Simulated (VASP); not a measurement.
HgTe:

```xyz
6
Lattice="4.6554 0.0000 0.0000 -2.3277 4.0317 0.0000 0.0000 0.0000 10.4232" Properties=species:S:1:pos:R:3 pbc="T T T"
Hg    0.7359    1.2746    0.0000
Hg   -1.5918    2.7571    6.9488
Hg    3.1837    0.0000    3.4744
Te    1.1303    1.9577    5.2116
Te   -1.1974    2.0740    1.7372
Te    2.3949    0.0000    8.6860
```

| Property | Result |
| --- | --- |
| Program | VASP 6.6.1 |
| Task | relaxation of cell and atoms |
| Functional | PBE |
| Dispersion | D3(BJ) |
| Potentials or basis | VASP PAW PBE potentials, release 64 (Hg, Te) |
| Cutoff | 600 eV |
| k mesh | 6 × 6 × 4 |
| Occupations | gaussian, width 0.02 eV |
| Spin | no spin polarisation |

At the start: pressure -0.8 GPa; volume 32.61 Å³/atom.

Question: How do energy, volume and symmetry change on relaxing?

Answer: Over 37 steps the energy falls by 15.4 meV/atom and the volume is 30.34 Å³/atom (-7.0 %); space group P3_121 (No. 152, to 0.05 Å).

Step by step:
```csv
step,energy change (eV),largest force (eV/Å),pressure (GPa),volume (Å³)
1,0.0000,0.1826,-0.81,195.64
2,-0.0178,0.2988,0.07,191.01
3,-0.0187,0.3280,0.29,189.90
4,-0.0354,0.2625,0.23,188.63
5,-0.0659,0.0981,0.11,184.87
6,-0.0511,0.1640,0.22,177.48
7,-0.0713,0.1132,0.11,182.14
8,-0.0747,0.1010,-0.16,183.10
9,-0.0759,0.0894,-0.43,184.07
10,-0.0773,0.0864,-0.40,183.97
11,-0.0808,0.0753,-0.33,183.68
12,-0.0857,0.0540,-0.15,183.10
13,-0.0879,0.0577,0.17,181.93
14,-0.0883,0.0383,0.07,182.27
15,-0.0893,0.0317,0.02,182.41
16,-0.0913,0.0120,-0.11,182.82
17,-0.0903,0.0285,-0.37,183.63
18,-0.0917,0.0026,-0.20,183.10
19,-0.0924,0.0221,0.07,182.09
20,-0.0924,0.0181,0.02,182.28
21,-0.0924,0.0177,0.01,182.30
22,-0.0925,0.0124,-0.01,182.31
23,-0.0926,0.0073,-0.06,182.35
24,-0.0926,0.0071,-0.02,182.18
25,-0.0926,0.0070,-0.02,182.15
26,-0.0926,0.0070,-0.02,182.08
27,-0.0925,0.0067,0.03,181.95
28,-0.0926,0.0069,0.01,182.08
29,-0.0926,0.0067,-0.01,182.13
30,-0.0926,0.0066,-0.03,182.19
31,-0.0926,0.0064,-0.03,182.16
32,-0.0926,0.0059,0.00,182.10
33,-0.0926,0.0050,0.02,181.98
34,-0.0926,0.0054,0.01,182.03
35,-0.0926,0.0052,0.01,182.03
36,-0.0926,0.0052,0.01,182.00
37,-0.0927,0.0049,0.02,182.02
```

Final structure:
```
CELL_PARAMETERS angstrom
4.52657 0.00000 0.00000
-2.26329 3.92013 0.00000
0.00000 0.00000 10.25766
ATOMIC_POSITIONS crystal
Hg 0.35107 0.35107 0.00000
Hg 0.00000 0.64893 0.66667
Hg 0.64893 0.00000 0.33333
Te 0.45550 0.45550 0.50000
Te 0.00000 0.54450 0.16667
Te 0.54450 0.00000 0.83333
```

Run time: the PBE+D3(BJ) cell relaxation behind this (6 atoms in its input) took 28 min on one MPI rank of Intel Xeon 6975P-C (Granite Rapids). The command was `mpirun -np 1 vasp_std > vasp.out`. The host was shared, so the time is rough.
